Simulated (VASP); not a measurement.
# BN (P6_3mc) in VASP: further runs

BN is run at these levels: PBE; tasks: relaxation of cell and atoms, single point.

Everything below comes from runs of VASP 6.6.1. Logs are shortened: lines on timing, memory, paths and dates and some standing lists are left out, and cuts for length are marked.

## (1) The cell of the first run

It takes space group P6_3mc (No. 186, hexagonal). The conventional cell has a = 2.554 Å, b = 2.554 Å, c = 4.225 Å, α = 90.00°, β = 90.00°, γ = 120.00°. Within 2.1 Å of B (site symmetry 3m) lie 4 N at 1.57 to 1.58 Å. N (site symmetry 3m) has 4 B at 1.57 to 1.58 Å within 2.1 Å.

## (2) Relaxation of cell and atoms, PBE

Input file INCAR:

```
ALGO = Normal
EDIFF = 1E-7
EDIFFG = -0.002
ENCUT = 600
GGA = PE
GGA_COMPAT = False
IBRION = 2
ISIF = 3
ISMEAR = 0
LASPH = True
LCHARG = False
LREAL = False
LWAVE = False
NELM = 120
NELMIN = 4
NSW = 100
PREC = Accurate
SIGMA = 0.02
```

Input file KPOINTS:

```
k-points
0
Gamma
  12 12 6
```

Input file POSCAR:

```
BN
1.0
    2.5540685059      0.0000000000      0.0000000000
   -1.2770342530      2.2118882091      0.0000000000
    0.0000000000      0.0000000000      4.2252956143
B N
2 2
Direct
    0.6666666667      0.3333333333      0.0001284386
    0.3333333333      0.6666666667      0.5001284386
    0.6666666667      0.3333333333      0.3748715614
    0.3333333333      0.6666666667      0.8748715614
```

Potentials or basis: VASP PAW PBE potentials, release 64 (B, N).

The run is started by

```bash
$ cat potpaw_PBE.64/B/POTCAR potpaw_PBE.64/N/POTCAR > POTCAR
$ mpirun -np 1 vasp_std > vasp.out
```

OUTCAR:

```text
EDIFF = 1E-7
   EDIFFG = -0.002
   ENCUT = 600
   GGA = PE
   IBRION = 2
   ISIF = 3
   ISMEAR = 0
   LASPH = True
   LREAL = False
   NELM = 120
   NELMIN = 4
   NSW = 100
   PREC = Accurate

 ion  position               nearest neighbor table
   1  0.667  0.333  0.000-   4 1.57   4 1.57   4 1.57   3 1.58
   2  0.333  0.667  0.500-   3 1.57   3 1.57   3 1.57   4 1.58
   3  0.667  0.333  0.375-   2 1.57   2 1.57   2 1.57   1 1.58
   4  0.333  0.667  0.875-   1 1.57   1 1.57   1 1.57   2 1.58

  LATTYP: Found a hexagonal cell.
 ALAT       =     2.5540685059
 C/A-ratio  =     1.6543391865

  Lattice vectors:

 A1 = (   2.5540685059,   0.0000000000,   0.0000000000)
 A2 = (  -1.2770342530,   2.2118882091,   0.0000000000)
 A3 = (   0.0000000000,   0.0000000000,   4.2252956143)

Analysis of symmetry for initial positions (statically):
=====================================================================
 Subroutine PRICEL returns:
 Original cell was already a primitive cell.

 Routine SETGRP: Setting up the symmetry group for a
 hexagonal supercell.

 Subroutine GETGRP returns: Found 12 space group operations
 (whereof  6 operations were pure point group operations)
 out of a pool of 24 trial point group operations.

The static configuration has the point symmetry C_3v.
 The point group associated with its full space group is C_6v.

Analysis of symmetry for dynamics (positions and initial velocities):
=====================================================================
 Subroutine PRICEL returns:
 Original cell was already a primitive cell.

 Routine SETGRP: Setting up the symmetry group for a
 hexagonal supercell.

 Subroutine GETGRP returns: Found 12 space group operations
 (whereof  6 operations were pure point group operations)
 out of a pool of 24 trial point group operations.

The dynamic configuration has the point symmetry C_3v.
 The point group associated with its full space group is C_6v.

 Subroutine INISYM returns: Found 12 space group operations
 (whereof  6 operations are pure point group operations),
 and found     1 'primitive' translations

----------------------------------------------------------------------------------------

                                     Primitive cell

  volume of cell :      23.8700

  direct lattice vectors                    reciprocal lattice vectors
     2.554068506  0.000000000  0.000000000     0.391532176  0.226051207  0.000000000
    -1.277034253  2.211888209  0.000000000     0.000000000  0.452102415  0.000000000
     0.000000000  0.000000000  4.225295614     0.000000000  0.000000000  0.236669831

  length of vectors
     2.554068506  2.554068506  4.225295614     0.452102415  0.452102415  0.236669831

  position of ions in fractional coordinates (direct lattice)
     0.666666667  0.333333333  0.000128439
     0.333333333  0.666666667  0.500128439
     0.666666667  0.333333333  0.374871561
     0.333333333  0.666666667  0.874871561

  ion indices of the primitive-cell ions
   primitive index   ion index
                 1           1
                 2           2
                 3           3
                 4           4

----------------------------------------------------------------------------------------

 KPOINTS: k-points

Automatic generation of k-mesh.
 Grid dimensions read from file:
 generate k-points for:   12   12    6

 Generating k-lattice:

  Cartesian coordinates                     Fractional coordinates (reciprocal lattice)
     0.032627681  0.018837601  0.000000000     0.083333333  0.000000000  0.000000000
     0.000000000  0.037675201  0.000000000     0.000000000  0.083333333  0.000000000
     0.000000000  0.000000000  0.039444972     0.000000000  0.000000000  0.166666667

  Length of vectors
     0.037675201  0.037675201  0.039444972

  Shift w.r.t. Gamma in fractional coordinates (k-lattice)
     0.000000000  0.000000000  0.000000000

 Subroutine IBZKPT returns following result:
 ===========================================

 Found     76 irreducible k-points:

 Following reciprocal coordinates:
            Coordinates               Weight
  0.000000  0.000000  0.000000      1.000000
  0.083333  0.000000  0.000000      6.000000
  0.166667  0.000000  0.000000      6.000000
  0.250000  0.000000  0.000000      6.000000
  0.333333  0.000000  0.000000      6.000000
  0.416667  0.000000  0.000000      6.000000
[... 16 lines left out ...]
  0.250000  0.000000  0.166667     12.000000
  0.333333  0.000000  0.166667     12.000000
 [... further k-points ...]
   k-points           NKPTS =     76   k-points in BZ     NKDIM =     76   number of bands    NBANDS=     12
   number of dos      NEDOS =    301   number of ions     NIONS =      4
   total plane-waves  NPLWV =  14400
   dimension x,y,z NGX =    20 NGY =   20 NGZ =   36
   dimension x,y,z NGXF=    40 NGYF=   40 NGZF=   72
   ions per type =               2   2
   NGX,Y,Z   is equivalent  to a cutoff of  13.02, 13.02, 14.16 a.u.
   NGXF,Y,Z  is equivalent  to a cutoff of  26.04, 26.04, 28.33 a.u.
 SYSTEM =  unknown system
   PREC   = accura    normal or accurate (medium, high low for compatibility)
   ISTART =      0    job   : 0-new  1-cont  2-samecut
   ICHARG =      2    charge: 1-file 2-atom 10-const
   ISPIN  =      1    spin polarized calculation?
   LNONCOLLINEAR =      F non collinear calculations
   LSORBIT =      F    spin-orbit coupling
   LASPH  =      T    aspherical Exc in radial PAW
   ENCUT  =  600.0 eV  44.10 Ry    6.64 a.u.   5.10  5.10  8.44*2*pi/ulx,y,z
   NELM   =    120;   NELMIN=  4; NELMDL= -5     # of ELM steps
   EDIFF  = 0.1E-06   stopping-criterion for ELM
   LREAL  =      F    real-space projection
   EDIFFG = -.2E-02   stopping-criterion for IOM
   NSW    =    100    number of steps for IOM
   IBRION =      2    ionic relax: 0-MD 1-quasi-New 2-CG
   NFREE  =      1    steps in history (QN), initial steepest desc. (CG)
   ISIF   =      3    stress and relaxation
   ISYM   =      2    0-nonsym 1-usesym 2-fastsym
   POTIM  = 0.5000    time-step for ionic-motion
   TEBEG  =    0.0;   TEEND  =   0.0 temperature during run
   PSTRESS=    0.0 pullay stress
   NELECT =      16.0000    total number of electrons
   NUPDOWN=      -1.0000    fix difference up-down
   EMIN   =  10.00;   EMAX   =-10.00  energy-range for DOS
   EFERMI =   0.00;   METHOD = LEGACY
   ISMEAR =     0;   SIGMA  =   0.02  broadening in eV -4-tet -1-fermi 0-gaus
   EFERMI_NEDOS =   21; number of points for ismear=-14 and -15
   IALGO  =     38    algorithm
   IMIX   =      4    mixing-type and parameters
     AMIX     =   0.40;   BMIX     =  1.00
     AMIX_MAG =   1.60;   BMIX_MAG =  1.00
  volume/ion in A,a.u.               =       5.97        40.27
  Fermi-wavevector in a.u.,A,eV,Ry     =   1.432728  2.707464 27.928826  2.052711
  Thomas-Fermi vector in A             =   2.552324
   LORBIT       =      0    0 simple, 1 ext, 2 COOP (PROOUT), +10 PAW based schemes
   GGA     = PE    functional components
   LHFCALC =     F    Hartree Fock is set to
   AEXX    =    0.0000 exact exchange contribution
   IVDW    =     0    specifies the selected vdW correction
   LEPSILON=     F    determine dielectric tensor
   LRPA    =     F    only Hartree local field effects (RPA)
 conjugate gradient relaxation of ions
 non-spin polarized calculation
 Gauss-broadening in eV      SIGMA  =   0.02
  energy-cutoff  :      600.00
  volume of cell :       23.87
 maximum number of plane-waves:       807
   NGX = 11   NGY = 11   NGZ = 17

--------------------------------------- Ionic step        1  -------------------------------------------

 number of electron      16.0000003 magnetization

 Free energy of the ion-electron system (eV)
  ---------------------------------------------------
  ext. energy  EPLUGINS =         0.00000000
  ---------------------------------------------------
  free energy    TOTEN  =       -34.83987611 eV

  energy without entropy =      -34.83987611  energy(sigma->0) =      -34.83987611

------------------------ aborting loop because EDIFF is reached ----------------------------------------

  FORCE on cell =-STRESS in cart. coord.  units (eV):
  Direction    XX          YY          ZZ          XY          YZ          ZX
  --------------------------------------------------------------------------------------
  -------------------------------------------------------------------------------------
  Total        0.0233144      0.0233144     -0.0331210     -0.0000000      0.0000000      0.0000000
  in kB        1.5648817      1.5648817     -2.2231131     -0.0000000      0.0000000      0.0000000
  external PRESSURE =       0.3022168 kB  Pullay stress =       0.0000000 kB
[... 61 lines left out ...]
  energy  without entropy=      -34.8398742245  energy(sigma->0) =      -34.83987422

--------------------------------------- Ionic step        3  -------------------------------------------

 number of electron      16.0000003 magnetization

 Free energy of the ion-electron system (eV)
  ---------------------------------------------------
  ext. energy  EPLUGINS =         0.00000000
  ---------------------------------------------------
  free energy    TOTEN  =       -34.83989172 eV

  energy without entropy =      -34.83989172  energy(sigma->0) =      -34.83989172

 E-fermi :   7.5788     XC(G=0): -12.7620

 val. band max:        7.4305827426   @ k =   0.0000   0.0000   0.0000
 cond. band min:      12.6386816957   @ k =   0.3333   0.3333   0.0000
 fundamental gap:      5.2080989532
 Fermi energy:         7.5787504219

 k-point     1 :       0.0000    0.0000    0.0000
  band No.  band energies     occupation
      1     -12.8572      2.00000
      2      -8.7501      2.00000
      3      -3.3909      2.00000
      4       5.3273      2.00000
      5       5.3273      2.00000
      6       7.1668      2.00000
      7       7.4306      2.00000
      8       7.4306      2.00000
      9      15.7631      0.00000
     10      15.7631      0.00000
     11      15.9828      0.00000
     12      16.8382      0.00000
[... 331 lines left out ...]
 k-point    24 :       0.3333    0.0000    0.1667
  band No.  band energies     occupation
      1     -10.4356      2.00000
      2      -7.7137      2.00000
      3      -1.3128      2.00000
      4       0.1263      2.00000
      5       1.4978      2.00000
      6       3.1790      2.00000
      7       4.9667      2.00000
      8       5.5453      2.00000
      9      14.2635      0.00000
     10      15.7269      0.00000
     11      18.2947      0.00000
     12      18.3628      0.00000

 [... further k-points ...]

------------------------ aborting loop because EDIFF is reached ----------------------------------------

  FORCE on cell =-STRESS in cart. coord.  units (eV):
  Direction    XX          YY          ZZ          XY          YZ          ZX
  --------------------------------------------------------------------------------------
  -------------------------------------------------------------------------------------
  Total        0.0020177      0.0020177     -0.0067229     -0.0000000      0.0000000      0.0000000
  in kB        0.1354211      0.1354211     -0.4512117     -0.0000000      0.0000000      0.0000000
  external PRESSURE =      -0.0601232 kB  Pullay stress =       0.0000000 kB
[... 19 lines left out ...]
  FREE ENERGIE OF THE ION-ELECTRON SYSTEM (eV)
  ---------------------------------------------------
  free  energy   TOTEN  =       -34.8398917201 eV

  energy  without entropy=      -34.8398917201  energy(sigma->0) =      -34.83989172

 reached required accuracy - stopping structural energy minimisation
```

Wall time 37 s (1 thread of Intel Xeon (Emerald Rapids), shared host); peak memory 0.15 GiB.

What came out:

```
Free energy               : -34.8399 eV
Energy gained by relaxing : 0.0 meV/atom
Ionic steps               : 3
Pressure after relaxing   : 0.0 GPa
Band gap on the k mesh    : 5.21 eV (least direct gap 8.24 eV)
```

Final structure:
```
CELL_PARAMETERS angstrom
2.55442 0.00000 0.00000
-1.27721 2.21219 0.00000
0.00000 0.00000 4.22448
ATOMIC_POSITIONS crystal
B 0.66667 0.33333 0.00021
B 0.33333 0.66667 0.50021
N 0.66667 0.33333 0.37479
N 0.33333 0.66667 0.87479
```

A k mesh can miss the band edges.

## (3) Single point, PBE

Input file INCAR:

```
SYSTEM = BN
PREC = Accurate ; ENCUT = 600
EDIFF = 1E-6 ; ISMEAR = 0
SIGMA = 0.1 ; LREAL = .FALSE.
LASPH = .TRUE. ; NELM = 120
ALGO = Normal ; ISIF = 2
LWAVE = .FALSE. ; LCHARG = .FALSE.
GGA = PE ; NBANDS = 16
GGA_COMPAT = .FALSE.
```

Input file KPOINTS:

```
Automatic mesh
0
G
  9 9 6
  0 0 0
```

POSCAR is that of step 2.

Potentials or basis: VASP PAW PBE potentials, release 64 (B, N).

The run is started by

```bash
$ cat potpaw_PBE.64/B/POTCAR potpaw_PBE.64/N/POTCAR > POTCAR
$ mpirun -np 1 vasp_std > vasp.out
```

Wall time 11 s (1 thread of Intel Xeon 8481C, shared host); peak memory 0.14 GiB.

It converged, with:

```
Free energy            : -34.8398 eV
Pressure               : 0.0 GPa
Largest force          : 0.014 eV/Å
Band gap on the k mesh : 5.22 eV (least direct gap 8.23 eV)
```

Forces on the atoms (eV/Å):
```
B    0.000  0.000  0.014
B    0.000  0.000  0.014
N    0.000  0.000 -0.014
N    0.000  0.000 -0.014
```

Stress tensor (GPa, compression positive):
```
 0.16  0.00  0.00
 0.00  0.16  0.00
 0.00  0.00 -0.22
```

Levels at points of the mesh, in eV from the valence-band top:
```
           k point  band 4  band 5  band 6  band 7  band 8  band 9  band 10  band 11  band 12  band 13
(0.00, 0.00, 0.00)   -2.10   -2.10   -0.25    0.00    0.00    8.34     8.34     8.54     9.42    10.64
(0.00, 0.00, 0.50)   -5.67   -1.16   -1.16   -1.16   -1.16    9.41     9.41     9.88     9.88     9.88
```
